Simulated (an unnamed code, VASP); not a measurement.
MgSe in VASP and in the unnamed code

```
CELL_PARAMETERS angstrom
0.00000 2.93640 2.93640
2.93640 0.00000 2.93640
2.93640 2.93640 0.00000
ATOMIC_POSITIONS crystal
Mg 0.00000 0.00000 0.00000
Se 0.25000 0.25000 0.25000
```

Alike in both runs: task single point; functional PBE; k mesh 6 × 6 × 6; no spin polarisation.

```csv
,VASP,unnamed code
version,VASP 6.6.1,unnamed code
potentials or method,"VASP PAW PBE potentials, release 64 (Mg, Se)","plane waves, PAW"
plane-wave cutoff (eV),600,420
occupations,"gaussian, width 0.01 eV",fixed
valence electrons in the cell,8,26
```

The unnamed code gave:

| Item | Value |
| --- | --- |
| gap on the k mesh at the Fermi level (eV) | 2.81 |
| pressure (GPa) | 3.2 |

Task: What did VASP give for the same quantities?

Result: gap on the k mesh at the Fermi level (eV): 2.81; pressure (GPa): 3.1.

VASP's potentials hold 8 valence electrons a cell and the unnamed code's 26, so a difference there can come from the potentials and not from the codes.

Cost of the runs:

- unnamed code: 0.84 s of wall time on 2 threads of an Arm Neoverse V1, started by `dft run input.yaml --threads 2 --pin off --max-ram 2764MiB --backend cpu --events-out ev --progress --plain --runs-dir out`.

Each time is that of a single run on a host shared with other jobs, which can slow it. A time includes anything else that the run computed. The unnamed code was a development build. These times show the scale of the cost.
